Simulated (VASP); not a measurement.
# MgS (I-4m2) in VASP: a series of runs

The runs below take MgS through single point, with PBEsol.

All numbers are computed with VASP 6.6.1; they aren't measurements. Logs are shortened: lines on timing, memory, paths and dates and some standing lists are left out, and cuts for length are marked.

## Step 1: The cell of the first run

It takes space group I-4m2 (No. 119, tetragonal). The conventional cell has a = 3.956 Å, b = 3.956 Å, c = 5.732 Å, α = 90.00°, β = 90.00°, γ = 90.00°. Mg (site symmetry -4m2) has 4 S at 2.44 Å within 3.2 Å. S (site symmetry -4m2) has 4 Mg at 2.44 Å within 3.2 Å.

## Step 2: Single point, PBEsol (strained cell)

INCAR

```
SYSTEM = MgS
  ALGO = Normal
  EDIFF = 1E-6
  ENCUT = 600
  GGA = PS
  GGA_COMPAT = .FALSE.
  ISIF = 2
  ISMEAR = 0
  LASPH = .TRUE.
  LCHARG = .FALSE.
  LREAL = .FALSE.
  LWAVE = .FALSE.
  NBANDS = 11
  NELM = 120
  PREC = Accurate
  SIGMA = 0.02
```

KPOINTS

```
k-points
0
G
  6 6 6
  0 0 0
```

POSCAR

```
MgS
1.0
    0.0000000000      2.7974445212      2.8661326819
    2.7974445212      0.0000000000      2.8661326819
    2.7974445212      2.7974445212      0.0000000000
Mg S
1 1
Direct
    0.0000000000      0.0000000000      0.0000000000
    0.2500000000      0.2500000000      0.2500000000
```

Potentials or basis: VASP PAW PBE potentials, release 64 (Mg, S).

On the command line:

```console
$ cat potpaw_PBE.64/Mg/POTCAR potpaw_PBE.64/S/POTCAR > POTCAR
$ mpirun -np 1 vasp_std > vasp.out
```

OUTCAR:

```text
SYSTEM = MgS
   EDIFF = 1E-6
   ENCUT = 600
   GGA = PS
   ISIF = 2
   ISMEAR = 0
   LASPH = .TRUE.
   LREAL = .FALSE.
   NELM = 120
   PREC = Accurate

 ion  position               nearest neighbor table
   1  0.000  0.000  0.000-   2 2.44   2 2.44   2 2.44   2 2.44
   2  0.250  0.250  0.250-   1 2.44   1 2.44   1 2.44   1 2.44

  LATTYP: Found a body centered tetragonal cell.
 ALAT       =     3.9561839819
 C/A-ratio  =     1.4489380145

  Lattice vectors:

 A1 = (  -2.7974445212,   0.0000000000,   2.8661326819)
 A2 = (   2.7974445212,   0.0000000000,   2.8661326819)
 A3 = (   0.0000000000,   2.7974445212,  -2.8661326819)

Analysis of symmetry for initial positions (statically):
=====================================================================
 Subroutine PRICEL returns:
 Original cell was already a primitive cell.

 Routine SETGRP: Setting up the symmetry group for a
 body centered tetragonal supercell.

 Subroutine GETGRP returns: Found  8 space group operations
 (whereof  8 operations were pure point group operations)
 out of a pool of 16 trial point group operations.

The static configuration has the point symmetry D_2d.

Analysis of symmetry for dynamics (positions and initial velocities):
=====================================================================
 Subroutine PRICEL returns:
 Original cell was already a primitive cell.

 Routine SETGRP: Setting up the symmetry group for a
 body centered tetragonal supercell.

 Subroutine GETGRP returns: Found  8 space group operations
 (whereof  8 operations were pure point group operations)
 out of a pool of 16 trial point group operations.

The dynamic configuration has the point symmetry D_2d.

 Subroutine INISYM returns: Found  8 space group operations
 (whereof  8 operations are pure point group operations),
 and found     1 'primitive' translations

----------------------------------------------------------------------------------------

                                     Primitive cell

  volume of cell :      44.8590

  direct lattice vectors                    reciprocal lattice vectors
     0.000000000  2.797444521  2.866132682    -0.178734554  0.178734554  0.174451100
     2.797444521  0.000000000  2.866132682     0.178734554 -0.178734554  0.174451100
     2.797444521  2.797444521  0.000000000     0.178734554  0.178734554 -0.174451100

  length of vectors
     4.005048364  4.005048364  3.956183982     0.307124190  0.307124190  0.307124190

  position of ions in fractional coordinates (direct lattice)
     0.000000000  0.000000000  0.000000000
     0.250000000  0.250000000  0.250000000

  ion indices of the primitive-cell ions
   primitive index   ion index
                 1           1
                 2           2

----------------------------------------------------------------------------------------

 KPOINTS: k-points

Automatic generation of k-mesh.
 Grid dimensions read from file:
 generate k-points for:    6    6    6

 Generating k-lattice:

  Cartesian coordinates                     Fractional coordinates (reciprocal lattice)
    -0.029789092  0.029789092  0.029075183     0.166666667 -0.000000000  0.000000000
     0.029789092 -0.029789092  0.029075183    -0.000000000  0.166666667  0.000000000
     0.029789092  0.029789092 -0.029075183     0.000000000  0.000000000  0.166666667

  Length of vectors
     0.051187365  0.051187365  0.051187365

  Shift w.r.t. Gamma in fractional coordinates (k-lattice)
     0.000000000  0.000000000  0.000000000

 Subroutine IBZKPT returns following result:
 ===========================================

 Found     30 irreducible k-points:

 Following reciprocal coordinates:
            Coordinates               Weight
  0.000000  0.000000  0.000000      1.000000
  0.166667  0.000000  0.000000      8.000000
  0.333333  0.000000  0.000000      8.000000
  0.500000  0.000000  0.000000      4.000000
  0.166667  0.166667  0.000000      2.000000
  0.333333  0.166667  0.000000      8.000000
[... 16 lines left out ...]
  0.333333  0.000000  0.333333      4.000000
  0.500000  0.000000  0.333333     16.000000
 [... further k-points ...]
   k-points           NKPTS =     30   k-points in BZ     NKDIM =     30   number of bands    NBANDS=     11
   number of dos      NEDOS =    301   number of ions     NIONS =      2
   total plane-waves  NPLWV =  32768
   dimension x,y,z NGX =    32 NGY =   32 NGZ =   32
   dimension x,y,z NGXF=    64 NGYF=   64 NGZF=   64
   ions per type =               1   1
   NGX,Y,Z   is equivalent  to a cutoff of  13.28, 13.28, 13.45 a.u.
   NGXF,Y,Z  is equivalent  to a cutoff of  26.57, 26.57, 26.89 a.u.
 SYSTEM =  MgS
   PREC   = accura    normal or accurate (medium, high low for compatibility)
   ISTART =      0    job   : 0-new  1-cont  2-samecut
   ICHARG =      2    charge: 1-file 2-atom 10-const
   ISPIN  =      1    spin polarized calculation?
   LNONCOLLINEAR =      F non collinear calculations
   LSORBIT =      F    spin-orbit coupling
   LASPH  =      T    aspherical Exc in radial PAW
   ENCUT  =  600.0 eV  44.10 Ry    6.64 a.u.   8.00  8.00  7.90*2*pi/ulx,y,z
   NELM   =    120;   NELMIN=  2; NELMDL= -5     # of ELM steps
   EDIFF  = 0.1E-05   stopping-criterion for ELM
   LREAL  =      F    real-space projection
   EDIFFG = 0.1E-04   stopping-criterion for IOM
   NSW    =      0    number of steps for IOM
   IBRION =     -1    ionic relax: 0-MD 1-quasi-New 2-CG
   NFREE  =      0    steps in history (QN), initial steepest desc. (CG)
   ISIF   =      2    stress and relaxation
   ISYM   =      2    0-nonsym 1-usesym 2-fastsym
   POTIM  = 0.5000    time-step for ionic-motion
   TEBEG  =    0.0;   TEEND  =   0.0 temperature during run
   PSTRESS=    0.0 pullay stress
   NELECT =       8.0000    total number of electrons
   NUPDOWN=      -1.0000    fix difference up-down
   EMIN   =  10.00;   EMAX   =-10.00  energy-range for DOS
   EFERMI =   0.00;   METHOD = LEGACY
   ISMEAR =     0;   SIGMA  =   0.02  broadening in eV -4-tet -1-fermi 0-gaus
   EFERMI_NEDOS =   21; number of points for ismear=-14 and -15
   IALGO  =     38    algorithm
   IMIX   =      4    mixing-type and parameters
     AMIX     =   0.40;   BMIX     =  1.00
     AMIX_MAG =   1.60;   BMIX_MAG =  1.00
  volume/ion in A,a.u.               =      22.43       151.36
  Fermi-wavevector in a.u.,A,eV,Ry     =   0.921485  1.741355 11.553185  0.849135
  Thomas-Fermi vector in A             =   2.046907
   LORBIT       =      0    0 simple, 1 ext, 2 COOP (PROOUT), +10 PAW based schemes
   GGA     = PS    functional components
   LHFCALC =     F    Hartree Fock is set to
   AEXX    =    0.0000 exact exchange contribution
   IVDW    =     0    specifies the selected vdW correction
   LEPSILON=     F    determine dielectric tensor
   LRPA    =     F    only Hartree local field effects (RPA)
 non-spin polarized calculation
 Gauss-broadening in eV      SIGMA  =   0.02
  energy-cutoff  :      600.00
  volume of cell :       44.86
 maximum number of plane-waves:      1516
   NGX = 15   NGY = 15   NGZ = 15

 number of electron       7.9999999 magnetization

 Free energy of the ion-electron system (eV)
  ---------------------------------------------------
  ext. energy  EPLUGINS =         0.00000000
  ---------------------------------------------------
  free energy    TOTEN  =        -8.91615220 eV

  energy without entropy =       -8.91615220  energy(sigma->0) =       -8.91615220

 E-fermi :   1.2272     XC(G=0):  -8.6212

 val. band max:        1.0971646096   @ k =   0.0000   0.0000   0.0000
 cond. band min:       4.4236870434   @ k =   0.0000   0.0000   0.0000
 fundamental gap:      3.3265224338
 Fermi energy:         1.2271786206

 k-point     1 :       0.0000    0.0000    0.0000
  band No.  band energies     occupation
      1     -10.2329      2.00000
      2       1.0304      2.00000
      3       1.0972      2.00000
      4       1.0972      2.00000
      5       4.4237      0.00000
      6       8.9619      0.00000
      7       8.9862      0.00000
      8       8.9862      0.00000
      9      11.6646      0.00000
     10      12.0898      0.00000
     11      14.5014      0.00000

 k-point     2 :       0.1667    0.0000    0.0000
  band No.  band energies     occupation
      1     -10.0757      2.00000
      2      -0.0325      2.00000
      3       0.9496      2.00000
      4       1.0163      2.00000
      5       5.4471      0.00000
      6       8.7137      0.00000
      7       9.1992      0.00000
      8       9.2657      0.00000
      9      11.1294      0.00000
     10      11.3919      0.00000
     11      13.7180      0.00000

 k-point     3 :       0.3333    0.0000    0.0000
  band No.  band energies     occupation
      1      -9.7230      2.00000
      2      -1.5231      2.00000
      3       0.7626      2.00000
      4       0.8698      2.00000
      5       6.1300      0.00000
      6       8.8046      0.00000
      7       9.0427      0.00000
      8       9.1822      0.00000
      9      12.2183      0.00000
     10      12.2535      0.00000
     11      13.0966      0.00000

 k-point     4 :       0.5000    0.0000    0.0000
  band No.  band energies     occupation
      1      -9.5214      2.00000
      2      -2.1487      2.00000
      3       0.6775      2.00000
      4       0.8029      2.00000
      5       6.1002      0.00000
      6       8.5252      0.00000
      7       8.7513      0.00000
      8       9.5542      0.00000
      9      13.8570      0.00000
     10      14.1680      0.00000
     11      14.3772      0.00000

 k-point     5 :       0.1667    0.1667    0.0000
  band No.  band energies     occupation
      1     -10.0304      2.00000
      2      -0.0389      2.00000
      3       0.8040      2.00000
      4       0.8040      2.00000
      5       5.7467      0.00000
      6       8.1412      0.00000
      7       9.5836      0.00000
      8       9.7358      0.00000
      9       9.7358      0.00000
     10      12.5464      0.00000
     11      15.8238      0.00000
[... 211 lines left out ...]
 k-point    21 :      -0.1667    0.3333    0.1667
  band No.  band energies     occupation
      1      -9.4772      2.00000
      2      -1.4396      2.00000
      3      -0.3251      2.00000
      4       0.3872      2.00000
      5       6.6431      0.00000
      6       8.0629      0.00000
      7       8.5906      0.00000
      8      10.8991      0.00000
      9      11.6317      0.00000
     10      14.7177      0.00000
     11      15.5391      0.00000

 k-point    22 :      -0.3333    0.5000    0.1667
  band No.  band energies     occupation
      1      -9.3019      2.00000
      2      -1.5575      2.00000
      3      -0.4737      2.00000
      4      -0.2005      2.00000
      5       5.9771      0.00000
      6       7.9980      0.00000
      7      10.3353      0.00000
      8      10.4587      0.00000
      9      13.6169      0.00000
     10      14.8412      0.00000
     11      14.9128      0.00000

 k-point    23 :       0.3333    0.0000    0.3333
  band No.  band energies     occupation
      1      -9.5466      2.00000
      2      -1.2728      2.00000
      3       0.2028      2.00000
      4       0.2112      2.00000
      5       5.5679      0.00000
      6       7.0192      0.00000
      7      10.4090      0.00000
      8      11.3256      0.00000
      9      11.6667      0.00000
     10      13.6290      0.00000
     11      16.5938      0.00000

 k-point    24 :       0.5000    0.0000    0.3333
  band No.  band energies     occupation
      1      -9.3446      2.00000
      2      -1.5790      2.00000
      3      -0.3607      2.00000
      4       0.1339      2.00000
      5       5.4853      0.00000
      6       7.3417      0.00000
      7      10.5459      0.00000
      8      11.4141      0.00000
      9      12.8069      0.00000
     10      14.6367      0.00000
     11      15.6737      0.00000

 [... further k-points ...]

------------------------ aborting loop because EDIFF is reached ----------------------------------------

  FORCE on cell =-STRESS in cart. coord.  units (eV):
  Direction    XX          YY          ZZ          XY          YZ          ZX
  --------------------------------------------------------------------------------------
  -------------------------------------------------------------------------------------
  Total        0.1240259      0.1240259     -0.0178058      0.0000000      0.0000000     -0.0000000
  in kB        4.4296933      4.4296933     -0.6359514      0.0000000      0.0000000     -0.0000000
  external PRESSURE =       2.7411450 kB  Pullay stress =       0.0000000 kB

 VOLUME and BASIS-vectors are now :
 -----------------------------------------------------------------------------
  energy-cutoff  :      600.00
  volume of cell :       44.86
      direct lattice vectors                 reciprocal lattice vectors
     0.000000000  2.797444521  2.866132682    -0.178734554  0.178734554  0.174451100
     2.797444521  0.000000000  2.866132682     0.178734554 -0.178734554  0.174451100
     2.797444521  2.797444521  0.000000000     0.178734554  0.178734554 -0.174451100

 POSITION                                       TOTAL-FORCE (eV/Angst)
 -----------------------------------------------------------------------------------
      0.00000      0.00000      0.00000        -0.000000     -0.000000     -0.000000
      1.39872      1.39872      1.43307         0.000000      0.000000      0.000000
 -----------------------------------------------------------------------------------
    total drift:                               -0.000000     -0.000000     -0.000000

  FREE ENERGIE OF THE ION-ELECTRON SYSTEM (eV)
  ---------------------------------------------------
  free  energy   TOTEN  =        -8.9161521996 eV

  energy  without entropy=       -8.9161521996  energy(sigma->0) =       -8.91615220
```

Run time: 13 s. Hardware: 1 thread of Intel Xeon (Emerald Rapids), shared host; peak memory 0.18 GiB.

Results:

```
Free energy            : -8.9162 eV
Pressure               : 0.3 GPa
Band gap on the k mesh : 3.33 eV
```

Caveat: the cell differs from its parent crystal (strained cell); the PAW data sets were made with another functional, which shifts forces and pressure a little. A k mesh can miss the band edges.

## Step 3: Single point, PBEsol (strained cell)

INCAR

```
ALGO = Normal
EDIFF = 1E-6
ENCUT = 600
GGA = PS
GGA_COMPAT = False
ISIF = 2
ISMEAR = 0
LASPH = True
LCHARG = True
LELF = True
LREAL = False
LVHAR = True
LWAVE = False
NBANDS = 11
NELM = 120
PREC = Accurate
SIGMA = 0.02
```

KPOINTS

```
k-points
0
Gamma
  6 6 6
```

POSCAR

```
MgS
1.0
    0.0000000000      2.7974445212      2.8545647237
    2.7974445212      0.0000000000      2.8545647237
    2.7974445212      2.7974445212      0.0000000000
Mg S
1 1
Direct
    0.0000000000      0.0000000000      0.0000000000
    0.2500000000      0.2500000000      0.2500000000
```

Potentials or basis: VASP PAW PBE potentials, release 64 (Mg, S).

On the command line:

```console
$ cat potpaw_PBE.64/Mg/POTCAR potpaw_PBE.64/S/POTCAR > POTCAR
$ mpirun -np 1 vasp_std > vasp.out
```

Wall time 13 s (1 thread of Intel Xeon 8481C, shared host); peak memory 0.18 GiB.

It converged, with:

| Quantity | Value |
| --- | --- |
| Free energy | -8.9160 eV |
| Pressure | 0.5 GPa |
| Band gap on the k mesh | 3.35 eV |

Stress tensor (GPa, compression positive):
```
0.66 0.00 0.00
0.00 0.66 0.00
0.00 0.00 0.25
```

Levels at points of the mesh, in eV from the valence-band top:
```
           k point  band 1  band 2  band 3  band 4  band 5  band 6  band 7  band 8  band 9
(0.00, 0.00, 0.00)  -11.34   -0.06    0.00    0.00    3.35    7.88    7.90    7.90   10.62
(0.50, 0.00, 0.00)  -10.62   -3.26   -0.41   -0.30    5.02    7.45    7.64    8.48   12.80
(0.50, 0.50, 0.00)  -10.41   -2.98   -1.02   -1.02    3.71    5.64   11.00   12.33   12.33
(0.50, 0.00, 0.50)  -10.38   -2.88   -1.12   -1.11    3.66    5.50   11.23   12.03   12.44
```

Caveat: the cell differs from its parent crystal (strained cell); the PAW data sets were made with another functional, which shifts forces and pressure a little.

## Step 4: Single point, PBEsol (strained cell)

INCAR

```
SYSTEM = MgS
  ALGO = Normal
  EDIFF = 1E-6
  ENCUT = 600
  GGA = PS
  GGA_COMPAT = .FALSE.
  ISIF = 2
  ISMEAR = 0
  LASPH = .TRUE.
  LCHARG = .FALSE.
  LREAL = .FALSE.
  LWAVE = .FALSE.
  NBANDS = 11
  NELM = 120
  PREC = Accurate
  SIGMA = 0.02
```

KPOINTS

```
k-points
0
G
  6 6 6
  0 0 0
```

POSCAR

```
MgS
1.0
    0.0000000000      2.7974445239      2.8661326752
    2.7974445239      0.0000000000      2.8661326752
    2.7974445239      2.7974445239      0.0000000000
Mg S
1 1
Direct
    0.0000000000      0.0000000000      0.0000000000
    0.2500000000      0.2500000000      0.2500000000
```

On the command line:

```console
$ cat potpaw_PBE.64/Mg/POTCAR potpaw_PBE.64/S/POTCAR > POTCAR
$ mpirun -np 1 vasp_std > vasp.out
```

It took 15 s on 1 thread of Intel Xeon (Emerald Rapids), shared host; peak memory 0.18 GiB.

Results (log left out):

- Free energy: -8.9162 eV
- Pressure: 0.3 GPa
- Band gap on the k mesh: 3.33 eV

Stress tensor (GPa, compression positive):
```
 0.44  0.00  0.00
 0.00  0.44  0.00
 0.00  0.00 -0.06
```

Levels at points of the mesh, in eV from the valence-band top:
| k point | band 1 | band 2 | band 3 | band 4 | band 5 | band 6 | band 7 | band 8 | band 9 |
| --- | --- | --- | --- | --- | --- | --- | --- | --- | --- |
| (0.00, 0.00, 0.00) | -11.33 | -0.07 | 0.00 | 0.00 | 3.33 | 7.86 | 7.89 | 7.89 | 10.57 |
| (0.50, 0.00, 0.00) | -10.62 | -3.25 | -0.42 | -0.29 | 5.00 | 7.43 | 7.65 | 8.46 | 12.76 |
| (0.50, 0.50, 0.00) | -10.42 | -2.98 | -1.01 | -1.01 | 3.72 | 5.65 | 10.92 | 12.30 | 12.30 |
| (0.50, 0.00, 0.50) | -10.38 | -2.87 | -1.13 | -1.12 | 3.66 | 5.48 | 11.20 | 11.95 | 12.43 |

Caveat: the cell differs from its parent crystal (strained cell); the PAW data sets were made with another functional, which shifts forces and pressure a little. A k mesh can miss the band edges.

[end of part 1 of 2]
